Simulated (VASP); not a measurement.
Here is a VASP 6.6.1 calculation.

Contents of INCAR:

```
PREC = Accurate ; ENCUT = 500
EDIFF = 1E-6 ; ISMEAR = 0
SIGMA = 0.01 ; LREAL = F
LASPH = T ; NELM = 120
ALGO = Normal ; ISIF = 2
LWAVE = F ; LCHARG = F
GGA = PE ; NBANDS = 87
GGA_COMPAT = F
```

File KPOINTS:

```
Automatic mesh
0
Gamma
  3 3 3
```

The input POSCAR:

```
ZrS2
1.0
    3.6855512296     -6.3835619834      0.0000000000
   -3.6855512295      0.0000000000      6.7573768998
   -5.5283268442     -3.1917809917     -6.7573768998
Zr S
6 12
Direct
    0.6666666667      0.6666666667      0.6666666667
    0.1666666667      0.6666666667      0.6666666667
    0.8333333333      0.3333333333      0.3333333333
    0.3333333333      0.3333333333      0.3333333333
    0.5000000000      0.0000000000      0.0000000000
    0.0000000000      0.0000000000      0.0000000000
    0.7420616820      0.9682467281      0.1825433026
    0.2420616820      0.9682467281      0.1825433026
    0.9087283487      0.6349133948      0.8492099693
    0.4087283487      0.6349133948      0.8492099693
    0.5753950154      0.3015800614      0.5158766359
    0.0753950154      0.3015800614      0.5158766359
    0.4246049846      0.6984199386      0.4841233641
    0.9246049846      0.6984199386      0.4841233641
    0.5912716513      0.3650866052      0.1507900307
    0.0912716513      0.3650866052      0.1507900307
    0.2579383180      0.0317532719      0.8174566974
    0.7579383180      0.0317532719      0.8174566974
```

Potentials or basis: VASP PAW PBE potentials, release 64 (Zr_sv, S).

Run with:

```sh
$ cat potpaw_PBE.64/Zr_sv/POTCAR potpaw_PBE.64/S/POTCAR > POTCAR
$ mpirun -np 1 vasp_std > vasp.out
```

(1) Predict the pressure.

(2) What does it give for the band gap on the k mesh?

(3) Predict the largest force.

Results:

(1) 0.0 GPa.

(2) 1.13 eV.

(3) 0.006 eV/Å.

Run time: the PBE single point behind this (18 atoms in its input) took 25 min of wall time on one MPI rank of Intel Xeon 8259CL. The host was shared with other jobs.
